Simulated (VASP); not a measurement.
# Al3Pd (Pm-3m) in VASP: notebook

Runs on Al3Pd. Level: PBEsol. Tasks: single point.

All numbers are computed with VASP 6.6.1; they aren't measurements. Logs are shortened: lines on timing, memory, paths and dates and some standing lists are left out, and cuts for length are marked.

### Step 1. The cell of the first run

It takes space group Pm-3m (No. 221, cubic). The conventional cell has a = 3.702 Å, b = 3.702 Å, c = 3.702 Å, α = 90.00°, β = 90.00°, γ = 90.00°. Pd (site symmetry m-3m) has 12 Al at 2.62 Å within 3.5 Å. Within 3.5 Å of Al (site symmetry 4/mmm) lie 4 Pd at 2.62 Å and 8 Al at 2.62 Å.

### Step 2. Single point, PBEsol

INCAR

```
SYSTEM = Al3Pd
PREC     = Accurate       ! precision mode
ENCUT    = 500            ! plane-wave cutoff, eV
EDIFF    = 1E-6           ! SCF threshold, eV
ISMEAR   = -1             ! smearing method
SIGMA    = 0.05           ! smearing width, eV
LREAL    = .False.        ! projectors in reciprocal space
LASPH    = .True.         ! aspherical terms in the spheres
NELM     = 120            ! most SCF steps
ALGO     = Normal         ! electronic algorithm
ISIF     = 2              ! what is computed and relaxed
LWAVE    = .False.        ! write WAVECAR
LCHARG   = .True.         ! write CHGCAR
GGA      = PS             ! functional
LELF     = .True.         ! ELF
LVHAR    = .True.       
NBANDS   = 18             ! bands
GGA_COMPAT= .False.
```

KPOINTS

```
regular mesh
0
Gamma
  7 7 7
  0 0 0
```

POSCAR

```
Al3Pd
1.0
    3.7022812883      0.0000000000      0.0000000000
    0.0000000000      3.7022812883      0.0000000000
    0.0000000000      0.0000000000      3.7022812883
Pd Al
1 3
Direct
    0.0000000000      0.0000000000      0.0000000000
    0.5000000000      0.5000000000      0.0000000000
    0.5000000000      0.0000000000      0.5000000000
    0.0000000000      0.5000000000      0.5000000000
```

Potentials or basis: VASP PAW PBE potentials, release 64 (Pd, Al).

Run with:

```sh
cat potpaw_PBE.64/Pd/POTCAR potpaw_PBE.64/Al/POTCAR > POTCAR
mpirun -np 1 vasp_std > vasp.out
```

OUTCAR:

```text
SYSTEM = Al3Pd
   PREC = Accurate
   ENCUT = 500
   EDIFF = 1E-6
   ISMEAR = -1
   LREAL = .False.
   LASPH = .True.
   NELM = 120
   ISIF = 2
   GGA = PS

 ion  position               nearest neighbor table
   1  0.000  0.000  0.000-   2 2.62   3 2.62   4 2.62   3 2.62   4 2.62   2 2.62   4 2.62   4 2.62
                             2 2.62   3 2.62   3 2.62   2 2.62
   2  0.500  0.500  0.000-   1 2.62   3 2.62   4 2.62   3 2.62   4 2.62   1 2.62   3 2.62   3 2.62
                             1 2.62   4 2.62   4 2.62   1 2.62
   3  0.500  0.000  0.500-   1 2.62   2 2.62   4 2.62   1 2.62   2 2.62   2 2.62   4 2.62   2 2.62
                             1 2.62   4 2.62   1 2.62   4 2.62
   4  0.000  0.500  0.500-   1 2.62   2 2.62   3 2.62   1 2.62   2 2.62   1 2.62   3 2.62   1 2.62
                             2 2.62   3 2.62   2 2.62   3 2.62

  LATTYP: Found a simple cubic cell.
 ALAT       =     3.7022812883

  Lattice vectors:

 A1 = (   3.7022812883,   0.0000000000,   0.0000000000)
 A2 = (   0.0000000000,   3.7022812883,   0.0000000000)
 A3 = (   0.0000000000,   0.0000000000,   3.7022812883)

Analysis of symmetry for initial positions (statically):
=====================================================================
 Subroutine PRICEL returns:
 Original cell was already a primitive cell.

 Routine SETGRP: Setting up the symmetry group for a
 simple cubic supercell.

 Subroutine GETGRP returns: Found 48 space group operations
 (whereof 48 operations were pure point group operations)
 out of a pool of 48 trial point group operations.

The static configuration has the point symmetry O_h .

Analysis of symmetry for dynamics (positions and initial velocities):
=====================================================================
 Subroutine PRICEL returns:
 Original cell was already a primitive cell.

 Routine SETGRP: Setting up the symmetry group for a
 simple cubic supercell.

 Subroutine GETGRP returns: Found 48 space group operations
 (whereof 48 operations were pure point group operations)
 out of a pool of 48 trial point group operations.

The dynamic configuration has the point symmetry O_h .

 Subroutine INISYM returns: Found 48 space group operations
 (whereof 48 operations are pure point group operations),
 and found     1 'primitive' translations

----------------------------------------------------------------------------------------

                                     Primitive cell

  volume of cell :      50.7468

  direct lattice vectors                    reciprocal lattice vectors
     3.702281288  0.000000000  0.000000000     0.270103734  0.000000000  0.000000000
     0.000000000  3.702281288  0.000000000     0.000000000  0.270103734  0.000000000
     0.000000000  0.000000000  3.702281288     0.000000000  0.000000000  0.270103734

  length of vectors
     3.702281288  3.702281288  3.702281288     0.270103734  0.270103734  0.270103734

  position of ions in fractional coordinates (direct lattice)
     0.000000000  0.000000000  0.000000000
     0.500000000  0.500000000  0.000000000
     0.500000000  0.000000000  0.500000000
     0.000000000  0.500000000  0.500000000

  ion indices of the primitive-cell ions
   primitive index   ion index
                 1           1
                 2           2
                 3           3
                 4           4

----------------------------------------------------------------------------------------

 KPOINTS: regular mesh

Automatic generation of k-mesh.
 Grid dimensions read from file:
 generate k-points for:    7    7    7

 Generating k-lattice:

  Cartesian coordinates                     Fractional coordinates (reciprocal lattice)
     0.038586248  0.000000000  0.000000000     0.142857143  0.000000000  0.000000000
     0.000000000  0.038586248  0.000000000     0.000000000  0.142857143  0.000000000
     0.000000000  0.000000000  0.038586248     0.000000000  0.000000000  0.142857143

  Length of vectors
     0.038586248  0.038586248  0.038586248

  Shift w.r.t. Gamma in fractional coordinates (k-lattice)
     0.000000000  0.000000000  0.000000000

 Subroutine IBZKPT returns following result:
 ===========================================

 Found     20 irreducible k-points:

 Following reciprocal coordinates:
            Coordinates               Weight
  0.000000  0.000000  0.000000      1.000000
  0.142857  0.000000  0.000000      6.000000
  0.285714  0.000000  0.000000      6.000000
  0.428571  0.000000  0.000000      6.000000
  0.142857  0.142857  0.000000     12.000000
  0.285714  0.142857  0.000000     24.000000
[... 12 lines left out ...]
  0.428571  0.428571  0.285714     24.000000
  0.428571  0.428571  0.428571      8.000000
   k-points           NKPTS =     20   k-points in BZ     NKDIM =     20   number of bands    NBANDS=     18
   number of dos      NEDOS =    301   number of ions     NIONS =      4
   total plane-waves  NPLWV =  21952
   dimension x,y,z NGX =    28 NGY =   28 NGZ =   28
   dimension x,y,z NGXF=    56 NGYF=   56 NGZF=   56
   ions per type =               1   3
   NGX,Y,Z   is equivalent  to a cutoff of  12.57, 12.57, 12.57 a.u.
   NGXF,Y,Z  is equivalent  to a cutoff of  25.15, 25.15, 25.15 a.u.
 SYSTEM =  Al3Pd
   PREC   = accura    normal or accurate (medium, high low for compatibility)
   ISTART =      0    job   : 0-new  1-cont  2-samecut
   ICHARG =      2    charge: 1-file 2-atom 10-const
   ISPIN  =      1    spin polarized calculation?
   LNONCOLLINEAR =      F non collinear calculations
   LSORBIT =      F    spin-orbit coupling
   LASPH  =      T    aspherical Exc in radial PAW
   ENCUT  =  500.0 eV  36.75 Ry    6.06 a.u.   6.75  6.75  6.75*2*pi/ulx,y,z
   NELM   =    120;   NELMIN=  2; NELMDL= -5     # of ELM steps
   EDIFF  = 0.1E-05   stopping-criterion for ELM
   LREAL  =      F    real-space projection
   EDIFFG = 0.1E-04   stopping-criterion for IOM
   NSW    =      0    number of steps for IOM
   IBRION =     -1    ionic relax: 0-MD 1-quasi-New 2-CG
   NFREE  =      0    steps in history (QN), initial steepest desc. (CG)
   ISIF   =      2    stress and relaxation
   ISYM   =      2    0-nonsym 1-usesym 2-fastsym
   POTIM  = 0.5000    time-step for ionic-motion
   TEBEG  =    0.0;   TEEND  =   0.0 temperature during run
   PSTRESS=    0.0 pullay stress
   NELECT =      19.0000    total number of electrons
   NUPDOWN=      -1.0000    fix difference up-down
   EMIN   =  10.00;   EMAX   =-10.00  energy-range for DOS
   EFERMI =   0.00;   METHOD = LEGACY
   ISMEAR =    -1;   SIGMA  =   0.05  broadening in eV -4-tet -1-fermi 0-gaus
   EFERMI_NEDOS =   21; number of points for ismear=-14 and -15
   IALGO  =     38    algorithm
   IMIX   =      4    mixing-type and parameters
     AMIX     =   0.40;   BMIX     =  1.00
     AMIX_MAG =   1.60;   BMIX_MAG =  1.00
  volume/ion in A,a.u.               =      12.69        85.61
  Fermi-wavevector in a.u.,A,eV,Ry     =   1.179931  2.229746 18.942537  1.392237
  Thomas-Fermi vector in A             =   2.316233
   LORBIT       =      0    0 simple, 1 ext, 2 COOP (PROOUT), +10 PAW based schemes
   GGA     = PS    functional components
   LHFCALC =     F    Hartree Fock is set to
   AEXX    =    0.0000 exact exchange contribution
   IVDW    =     0    specifies the selected vdW correction
   LEPSILON=     F    determine dielectric tensor
   LRPA    =     F    only Hartree local field effects (RPA)
 non-spin polarized calculation
  energy-cutoff  :      500.00
  volume of cell :       50.75
 maximum number of plane-waves:      1309
 NGX is ok and might be reduce to    28

 number of electron      18.9999997 magnetization

 Free energy of the ion-electron system (eV)
  ---------------------------------------------------
  ext. energy  EPLUGINS =         0.00000000
  ---------------------------------------------------
  free energy    TOTEN  =       -18.81733901 eV

  energy without entropy =      -18.79238582  energy(sigma->0) =      -18.80486241

 E-fermi :  11.9033     XC(G=0): -12.0248

 val. band max:       11.8912864444   @ k =   0.4286   0.2857   0.2857
 cond. band min:      11.9313114889   @ k =   0.4286   0.4286   0.2857
 fundamental gap:      0.0400250445
 Fermi energy:        11.9032877347

 k-point     1 :       0.0000    0.0000    0.0000
  band No.  band energies     occupation
      1      -0.7442      2.00000
      2       5.5327      2.00000
      3       5.5327      2.00000
      4       7.1642      2.00000
      5       7.1642      2.00000
      6       7.1642      2.00000
[... 10 lines left out ...]
     17      19.9183      0.00000
     18      19.9183      0.00000

 k-point     2 :       0.1429    0.0000    0.0000
  band No.  band energies     occupation
      1      -0.5142      2.00000
      2       5.3287      2.00000
      3       5.5942      2.00000
      4       6.9022      2.00000
      5       6.9022      2.00000
      6       7.1850      2.00000
[... 10 lines left out ...]
     17      19.7240      0.00000
     18      19.8340      0.00000

 k-point     3 :       0.2857    0.0000    0.0000
  band No.  band energies     occupation
      1       0.1637      2.00000
      2       4.2758      2.00000
      3       5.7389      2.00000
      4       6.4979      2.00000
      5       6.4979      2.00000
      6       7.2324      2.00000
[... 10 lines left out ...]
     17      19.6387      0.00000
     18      20.5043      0.00000

 k-point     4 :       0.4286    0.0000    0.0000
  band No.  band energies     occupation
      1       1.2418      2.00000
      2       2.7266      2.00000
      3       5.8622      2.00000
      4       6.2559      2.00000
      5       6.2559      2.00000
      6       7.2711      2.00000
[... 291 lines left out ...]
      4       6.0623      2.00000
      5       6.3427      2.00000
      6       6.6785      2.00000
[... 10 lines left out ...]
     17      22.0971      0.00000
     18      23.1276      0.00000

 k-point    19 :       0.4286    0.4286    0.2857
  band No.  band energies     occupation
      1       3.3450      2.00000
      2       4.6450      2.00000
      3       4.7181      2.00000
      4       5.8587      2.00000
      5       6.7459      2.00000
      6       6.8506      2.00000
[... 10 lines left out ...]
     17      22.2585      0.00000
     18      23.8022      0.00000

 k-point    20 :       0.4286    0.4286    0.4286
  band No.  band energies     occupation
      1       4.0130      2.00000
      2       4.6702      2.00000
      3       4.6702      2.00000
      4       6.4950      2.00000
      5       6.7425      2.00000
      6       7.0176      2.00000
[... 10 lines left out ...]
     17      24.6745      0.00000
     18      24.9130      0.00000

------------------------ aborting loop because EDIFF is reached ----------------------------------------

  FORCE on cell =-STRESS in cart. coord.  units (eV):
  Direction    XX          YY          ZZ          XY          YZ          ZX
  --------------------------------------------------------------------------------------
  -------------------------------------------------------------------------------------
  Total        9.5898796      9.5898796      9.5898796     -0.0000000     -0.0000000     -0.0000000
  in kB      302.7718550    302.7718550    302.7718550     -0.0000000     -0.0000000     -0.0000000
  external PRESSURE =     302.7718550 kB  Pullay stress =       0.0000000 kB

 VOLUME and BASIS-vectors are now :
 -----------------------------------------------------------------------------
  energy-cutoff  :      500.00
  volume of cell :       50.75
      direct lattice vectors                 reciprocal lattice vectors
     3.702281288  0.000000000  0.000000000     0.270103734  0.000000000  0.000000000
     0.000000000  3.702281288  0.000000000     0.000000000  0.270103734  0.000000000
     0.000000000  0.000000000  3.702281288     0.000000000  0.000000000  0.270103734

 POSITION                                       TOTAL-FORCE (eV/Angst)
 -----------------------------------------------------------------------------------
      0.00000      0.00000      0.00000         0.000000      0.000000      0.000000
      1.85114      1.85114      0.00000         0.000000      0.000000      0.000000
      1.85114      0.00000      1.85114         0.000000      0.000000      0.000000
      0.00000      1.85114      1.85114         0.000000      0.000000      0.000000
 -----------------------------------------------------------------------------------
    total drift:                               -0.000000     -0.000000     -0.000000

  FREE ENERGIE OF THE ION-ELECTRON SYSTEM (eV)
  ---------------------------------------------------
  free  energy   TOTEN  =       -18.8173390051 eV

  energy  without entropy=      -18.7923858217  energy(sigma->0) =      -18.80486241
```

Run time: 30 s. Hardware: 1 thread of Intel Xeon (Emerald Rapids), shared host; peak memory 0.16 GiB.

Results:

- Free energy: -18.8173 eV
- Pressure: 30.3 GPa
- Band gap on the k mesh: zero (an odd number of electrons rules out a gap without spin polarisation)

Caveat: the cell stands under pressure; the PAW data sets were made with another functional, which shifts forces and pressure a little.

### Step 3. Single point, PBEsol

This run uses another cell than the first one, of 14.87 Å³/atom.

INCAR

```
  PREC = Accurate
  ENCUT = 500
  EDIFF = 1E-6
  ISMEAR = -1
  SIGMA = 0.05
  LREAL = False
  LASPH = True
  NELM = 120
  ALGO = Normal
  ISIF = 2
  LWAVE = False
  LCHARG = False
  GGA = PS
  NBANDS = 18
  GGA_COMPAT = False
```

KPOINTS

```
regular mesh
0
Gamma
  7 7 7
```

POSCAR

```
Al3Pd
1.0
    3.9038643500      0.0000000000      0.0000000000
    0.0000000000      3.9038643500      0.0000000000
    0.0000000000      0.0000000000      3.9038643500
Pd Al
1 3
Direct
    0.0000000000      0.0000000000      0.0000000000
    0.5000000000      0.5000000000      0.0000000000
    0.5000000000      0.0000000000      0.5000000000
    0.0000000000      0.5000000000      0.5000000000
```

Potentials or basis: VASP PAW PBE potentials, release 64 (Pd, Al).

Run with:

```sh
cat potpaw_PBE.64/Pd/POTCAR potpaw_PBE.64/Al/POTCAR > POTCAR
mpirun -np 1 vasp_std > vasp.out
```

It took 30 s on 1 thread of Intel Xeon 8481C, shared host; peak memory 0.16 GiB.

Results (log left out):

| Item | Value |
| --- | --- |
| Free energy | -19.6027 eV |
| Pressure | 2.1 GPa |
| Band gap on the k mesh | zero (an odd number of electrons rules out a gap without spin polarisation) |

Levels at points of the mesh, in eV from the Fermi level:
| k point | band 7 | band 8 | band 9 | band 10 | band 11 | band 12 |
| --- | --- | --- | --- | --- | --- | --- |
| (0.00, 0.00, 0.00) | -2.42 | -2.42 | -2.42 | -0.06 | 1.92 | 1.92 |

Caveat: the PAW data sets were made with another functional, which shifts forces and pressure a little.

The gap in the log of VASP goes by the Fermi energy; the results here count the filled bands.